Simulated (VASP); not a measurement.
# SiC (P6_3mc) in VASP: a series of runs

SiC is run at these levels: PBEsol; tasks: elastic constants, vibrations by perturbation theory.

Program: VASP 6.6.1. These are calculated values, not measurements. Logs are shortened: lines on timing, memory, paths and dates and some standing lists are left out, and cuts for length are marked.

### 1 The cell of the first run

The structure is hexagonal, space group P6_3mc (No. 186). Conventional cell: a = 3.076 Å, b = 3.076 Å, c = 5.048 Å, α = 90.00°, β = 90.00°, γ = 120.00°. Within 2.5 Å of Si (site symmetry 3m) lie 4 C at 1.88 to 1.90 Å. Within 2.5 Å of C (site symmetry 3m) lie 4 Si at 1.88 to 1.90 Å.

### 2 Elastic constants, PBEsol

INCAR

```
ALGO = Normal ; EDIFF = 1E-8
ENCUT = 600 ; GGA = PS
IBRION = 6 ; ISIF = 3
ISMEAR = 0 ; LASPH = True
LCHARG = False ; LREAL = False
LWAVE = False ; NBANDS = 16
NELM = 60 ; NFREE = 2
NSW = 1 ; POTIM = 0.015
PREC = Accurate ; SIGMA = 0.01
```

KPOINTS

```
k-points
0
Gamma
  12 12 6
```

POSCAR

```
SiC
1.0
    3.0759438464      0.0000000000      0.0000000000
   -1.5379719232      2.6638455116      0.0000000000
    0.0000000000      0.0000000000      5.0477648899
Si C
2 2
Direct
    0.3333333333      0.6666666667      0.0045894448
    0.6666666667      0.3333333333      0.5045894448
    0.3333333333      0.6666666667      0.3804105552
    0.6666666667      0.3333333333      0.8804105552
```

Potentials or basis: VASP PAW PBE potentials, release 64 (Si, C).

Command:

```sh
$ cat potpaw_PBE.64/Si/POTCAR potpaw_PBE.64/C/POTCAR > POTCAR
$ mpirun -np 1 vasp_std > vasp.out
```

OUTCAR:

```text
EDIFF = 1E-8
   ENCUT = 600
   GGA = PS
   IBRION = 6
   ISIF = 3
   ISMEAR = 0
   LASPH = True
   LREAL = False
   NELM = 60
   NFREE = 2
   NSW = 1
   POTIM = 0.015
   PREC = Accurate

 ion  position               nearest neighbor table
   1  0.333  0.667  0.005-   4 1.88   4 1.88   4 1.88   3 1.90   2 3.09   2 3.09   2 3.09   2 3.09
                             2 3.09   2 3.09
   2  0.667  0.333  0.505-   3 1.88   3 1.88   3 1.88   4 1.90   1 3.09   1 3.09   1 3.09   1 3.09
                             1 3.09   1 3.09
   3  0.333  0.667  0.380-   2 1.88   2 1.88   2 1.88   1 1.90
   4  0.667  0.333  0.880-   1 1.88   1 1.88   1 1.88   2 1.90

  LATTYP: Found a hexagonal cell.
 ALAT       =     3.0759438464
 C/A-ratio  =     1.6410458519

  Lattice vectors:

 A1 = (   3.0759438464,   0.0000000000,   0.0000000000)
 A2 = (  -1.5379719232,   2.6638455116,   0.0000000000)
 A3 = (   0.0000000000,   0.0000000000,   5.0477648899)

Analysis of symmetry for initial positions (statically):
=====================================================================
 Subroutine PRICEL returns:
 Original cell was already a primitive cell.

 Routine SETGRP: Setting up the symmetry group for a
 hexagonal supercell.

 Subroutine GETGRP returns: Found 12 space group operations
 (whereof  6 operations were pure point group operations)
 out of a pool of 24 trial point group operations.

The static configuration has the point symmetry C_3v.
 The point group associated with its full space group is C_6v.

Analysis of symmetry for dynamics (positions and initial velocities):
=====================================================================
 Subroutine PRICEL returns:
 Original cell was already a primitive cell.

 Routine SETGRP: Setting up the symmetry group for a
 hexagonal supercell.

 Subroutine GETGRP returns: Found 12 space group operations
 (whereof  6 operations were pure point group operations)
[... 821 lines left out ...]

 [... further k-points ...]

------------------------ aborting loop because EDIFF is reached ----------------------------------------

  FORCE on cell =-STRESS in cart. coord.  units (eV):
  Direction    XX          YY          ZZ          XY          YZ          ZX
  --------------------------------------------------------------------------------------
  -------------------------------------------------------------------------------------
  Total       -0.0194260     -0.0194260      0.2156126      0.0000000     -0.0000000      0.0000000
  in kB       -0.7524998     -0.7524998      8.3521463      0.0000000     -0.0000000      0.0000000
  external PRESSURE =       2.2823822 kB  Pullay stress =       0.0000000 kB
[... 19 lines left out ...]
  FREE ENERGIE OF THE ION-ELECTRON SYSTEM (eV)
  ---------------------------------------------------
  free  energy   TOTEN  =       -31.8217469078 eV

  energy  without entropy=      -31.8217469078  energy(sigma->0) =      -31.82174691

 INTERNAL STRAIN TENSORS FROM STRAINED CELLS
 ============================================

 INTERNAL STRAIN TENSOR FOR ION    1 for displacements in x,y,z  (eV/Angst):
          X           Y           Z          XY          YZ          ZX
  --------------------------------------------------------------------------------
  x    -0.00000     0.00000     0.00000    -8.06902     0.00000    -6.03296
  y    -8.09596     8.12433    -0.00000    -0.00002    -6.02976    -0.00005
  z    -5.26337    -5.27078    10.03631     0.00030    -0.00255    -0.00005

 INTERNAL STRAIN TENSORS FROM DISPLACED ATOMS
 ============================================

 INTERNAL STRAIN TENSOR FOR ION    1 for displacements in x,y,z  (eV/Angst):
          X           Y           Z          XY          YZ          ZX
  --------------------------------------------------------------------------------
  x     0.00000     0.00000    -0.00000    -8.08197     0.00000    -6.03771
  y    -8.08197     8.08197     0.00000     0.00000    -6.03771    -0.00000
  z    -5.24813    -5.24813     9.98000     0.00000     0.00000    -0.00000

 INTERNAL STRAIN TENSOR FOR ION    4 for displacements in x,y,z  (eV/Angst):
          X           Y           Z          XY          YZ          ZX
  --------------------------------------------------------------------------------
  x    -0.00000     0.00000     0.00000     9.75439     0.00000     6.03866
  y     9.75439    -9.75439     0.00000    -0.00000     6.03866    -0.00000
  z     5.25002     5.25002    -9.98212     0.00000     0.00000     0.00000

 Eigenvectors and eigenvalues of the dynamical matrix
 ----------------------------------------------------

   1 f  =   24.794026 THz   155.785460 2PiTHz  827.039686 cm-1   102.539806 meV
             X         Y         Z           dx          dy          dz
     -0.000000  1.775897  0.023166     0.000000   -0.000000   -0.003785
      1.537972  0.887949  2.547049     0.000000   -0.000000    0.003785
     -0.000000  1.775897  1.920223    -0.000000    0.000000   -0.707097
      1.537972  0.887949  4.444105    -0.000000    0.000000    0.707097
[... 71 lines left out ...]
  12 f/i=    0.000145 THz     0.000909 2PiTHz    0.004825 cm-1     0.000598 meV
             X         Y         Z           dx          dy          dz
     -0.000000  1.775897  0.023166    -0.585746    0.084417   -0.000000
      1.537972  0.887949  2.547049    -0.585746    0.084417   -0.000000
     -0.000000  1.775897  1.920223    -0.383051    0.055204   -0.000000
      1.537972  0.887949  4.444105    -0.383051    0.055204   -0.000000

--------------------------------------------------------------------------------------------------------

 ELASTIC MODULI CONTR FROM IONIC RELAXATION (kBar)
 Direction    XX          YY          ZZ          XY          YZ          ZX
 --------------------------------------------------------------------------------
 XX        -500.0658    262.4561    225.9062      0.0000      0.0000     -0.0000
 YY         262.4561   -500.0658    225.9062     -0.0000     -0.0000      0.0000
 ZZ         225.9062    225.9062   -429.5584      0.0000     -0.0000      0.0000
 XY           0.0000     -0.0000      0.0000   -381.2609     -0.0000      0.0000
 YZ           0.0000      0.0000     -0.0000     -0.0000   -145.8292      0.0000
 ZX          -0.0000      0.0000      0.0000     -0.0000      0.0000   -145.8292
 --------------------------------------------------------------------------------

 TOTAL ELASTIC MODULI (kBar)
 Direction    XX          YY          ZZ          XY          YZ          ZX
 --------------------------------------------------------------------------------
 XX        5041.8718   1107.3760    564.2548      0.0000      0.0000     -0.0000
 YY        1107.3760   5041.8718    564.2548     -0.0000     -0.0000      0.0000
 ZZ         564.2548    564.2548   5463.4678      0.0000     -0.0000      0.0000
 XY           0.0000     -0.0000      0.0000   1967.2479     -0.0000      0.0000
 YZ           0.0000      0.0000     -0.0000     -0.0000   1499.6888      0.0000
 ZX          -0.0000      0.0000      0.0000     -0.0000      0.0000   1499.6888
 --------------------------------------------------------------------------------
```

stdout:

```text
POSCAR found type information on POSCAR SiC
 POSCAR found :  2 types and       4 ions
 scaLAPACK will be used
 -----------------------------------------------------------------------------
|                                                                             |
|                                                                             |
|     You enforced a specific xc type in the INCAR file but a different       |
|     I HOPE YOU KNOW WHAT YOU ARE DOING!                                     |
[... 40 lines left out ...]
 Finite differences progress:
 bond charge predicted
 Finite differences progress:
 bond charge predicted
 Finite differences progress:
 bond charge predicted
 Finite differences progress:
 bond charge predicted
 Finite differences progress:
 bond charge predicted
 Finite differences progress:
 bond charge predicted
 Finite differences progress:
```

Wall time 18 min (1 thread of Intel Xeon 6975P-C (Granite Rapids), shared host); peak memory 0.62 GiB.

Results:

```yaml
Voigt_bulk_modulus: 222 GPa
Highest_phonon_frequency_at_Γ_LO-TO_splitting_left_out: 827 cm⁻¹
```

Phonon frequencies in cm⁻¹ (negative: imaginary):
```tsv
q point	frequencies
(0.000, 0.000, 0.000)	0 0 0 253 253 590 759 759 762 791 791 827
```

Elastic tensor in Voigt notation (GPa, in the Cartesian axes of the cell as first typed):
```
504 111  56   0   0   0
111 504  56   0   0   0
 56  56 546   0   0   0
  0   0   0 150   0   0
  0   0   0   0 150   0
  0   0   0   0   0 197
```

Clamped-ion elastic tensor (GPa):
```
554  84  34   0   0   0
 84 554  34   0   0   0
 34  34 589   0   0   0
  0   0   0 165   0   0
  0   0   0   0 165   0
  0   0   0   0   0 235
```

Caveat: the PAW data sets were made with another functional, which shifts forces and pressure a little.

### 3 Vibrations by perturbation theory, PBEsol

INCAR

```
SYSTEM = SiC
PREC = Accurate
ENCUT = 520
EDIFF = 1E-8
ISMEAR = 0
SIGMA = 0.01
LREAL = .False.
LASPH = .True.
NELM = 100
ALGO = Normal
ISIF = 2
LWAVE = .False.
LCHARG = .False.
GGA = PS
NBANDS = 16
IBRION = 8
NSW = 1
LEPSILON = .True.
```

KPOINTS

```
Automatic mesh
0
Gamma
  12 12 6
  0 0 0
```

POSCAR is that of step 2.

Potentials or basis: VASP PAW PBE potentials, release 64 (Si, C).

Command:

```sh
$ cat potpaw_PBE.64/Si/POTCAR potpaw_PBE.64/C/POTCAR > POTCAR
$ mpirun -np 1 vasp_std > vasp.out
```

OUTCAR:

```text
SYSTEM = SiC
   PREC = Accurate
   ENCUT = 520
   EDIFF = 1E-8
   ISMEAR = 0
   LREAL = .False.
   LASPH = .True.
   NELM = 100
   ISIF = 2
   GGA = PS
   IBRION = 8
   NSW = 1
   LEPSILON = .True.

 ion  position               nearest neighbor table
   1  0.333  0.667  0.005-   4 1.88   4 1.88   4 1.88   3 1.90   2 3.09   2 3.09   2 3.09   2 3.09
                             2 3.09   2 3.09
   2  0.667  0.333  0.505-   3 1.88   3 1.88   3 1.88   4 1.90   1 3.09   1 3.09   1 3.09   1 3.09
                             1 3.09   1 3.09
[... 891 lines left out ...]
     -0.000000  1.775897  0.023166    -0.062526   -0.588488    0.000000
      1.537972  0.887949  2.547049    -0.062526   -0.588488    0.000000
     -0.000000  1.775897  1.920223    -0.040888   -0.384839    0.000000
      1.537972  0.887949  4.444105    -0.040888   -0.384839    0.000000

--------------------------------------------------------------------------------------------------------

 MACROSCOPIC STATIC DIELECTRIC TENSOR IONIC CONTRIBUTION
 ------------------------------------------------------
           3.203674    -0.000000    -0.000000
          -0.000000     3.203674     0.000000
          -0.000000     0.000000     4.004536
 ------------------------------------------------------

 ELASTIC MODULI CONTR FROM IONIC RELAXATION (kBar)
 Direction    XX          YY          ZZ          XY          YZ          ZX
 --------------------------------------------------------------------------------
 XX        -497.0810    258.2877    226.5799     -0.0000      0.0000     -0.0000
 YY         258.2877   -497.0810    226.5799      0.0000     -0.0000      0.0000
 ZZ         226.5799    226.5799   -429.9822     -0.0000      0.0000     -0.0000
 XY          -0.0000      0.0000     -0.0000   -377.6844     -0.0000     -0.0000
 YZ           0.0000     -0.0000      0.0000     -0.0000   -130.2873      0.0000
 ZX          -0.0000      0.0000     -0.0000     -0.0000      0.0000   -138.9636
 --------------------------------------------------------------------------------

 PIEZOELECTRIC TENSOR IONIC CONTR  for field in x, y, z        (C/m^2)
          XX          YY          ZZ          XY          YZ          ZX
  --------------------------------------------------------------------------------
  x    -0.00000     0.00000    -0.00000    -0.00000     0.00000    -0.62784
  y     0.00000    -0.00000     0.00000    -0.00000    -0.60792     0.00000
  z    -0.65065    -0.65065     1.23473     0.00000    -0.00000     0.00000
```

OSZICAR:

```text
N       E                     dE             d eps       ncg     rms          rms(c)
DAV:   1     0.243972994024E+02    0.24397E+02   -0.71411E+03  2432   0.898E+02
DAV:   2    -0.328419334887E+02   -0.57239E+02   -0.51604E+02  3448   0.156E+02
DAV:   3    -0.354138183743E+02   -0.25719E+01   -0.25594E+01  3216   0.303E+01
[... 187 lines left out ...]
RMM:   8    -0.135077012345E+00   -0.99296E-06   -0.19602E-07  5888   0.377E-04    0.157E-04
RMM:   9    -0.135076517176E+00    0.49517E-06    0.63815E-08  5717   0.143E-04    0.177E-05
RMM:  10    -0.135076583026E+00   -0.65850E-07   -0.54177E-08  5987   0.343E-05    0.769E-06
RMM:  11    -0.135076603412E+00   -0.20386E-07   -0.42989E-08  5872   0.223E-05    0.156E-06
RMM:  12    -0.135076600831E+00    0.25805E-08    0.69506E-09  5574   0.155E-05    0.550E-07
 Linear response finished
```

stdout:

```text
POSCAR found type information on POSCAR SiC
 POSCAR found :  2 types and       4 ions
 scaLAPACK will be used
 -----------------------------------------------------------------------------
|                                                                             |
|                                                                             |
[... 47 lines left out ...]
 first order change of Fermi-energy  -0.24925E-01
 force on displaced ion       3 direction 1 : -19.397   0.000  -0.000
 Born effective charge ion    3 direction 1 :  -2.664  -0.000  -0.000
 Linear response progress:
 first order change of Fermi-energy  -0.11255E+01
 force on displaced ion       3 direction 3 :   0.000  -0.000 -24.108
 Born effective charge ion    3 direction 3 :   0.000  -0.000  -2.866
 Born effective charges drift removed
 Linear response finished
```

It took 12 min on 1 thread of Intel Xeon Platinum 8488C (Sapphire Rapids), shared host; peak memory 0.67 GiB.

What came out:

```yaml
Electronic_dielectric_tensor_diagonal: 7.03, 7.03, 7.41
Born_charges_mean_of_the_diagonal: Si +2.73; C -2.73 e
Highest_phonon_frequency_at_Γ_LO-TO_splitting_left_out: 828 cm⁻¹
```

Phonon frequencies in cm⁻¹ (negative: imaginary):
| q point | frequencies |
| --- | --- |
| (0.000, 0.000, 0.000) | 0 0 0 253 253 591 758 758 762 791 791 828 |

Electronic dielectric tensor:
```
7.03 0.00 0.00
0.00 7.03 0.00
0.00 0.00 7.41
```

Born effective charge tensors (e):
atom 1, Si
```
2.66 0.00 0.00
0.00 2.66 0.00
0.00 0.00 2.87
```
atom 2, Si
```
2.66 0.00 0.00
0.00 2.66 0.00
0.00 0.00 2.87
```
atom 3, C
```
-2.66  0.00  0.00
 0.00 -2.66  0.00
 0.00  0.00 -2.87
```
atom 4, C
```
-2.66  0.00  0.00
 0.00 -2.66  0.00
 0.00  0.00 -2.87
```

Caveat: the PAW data sets were made with another functional, which shifts forces and pressure a little.
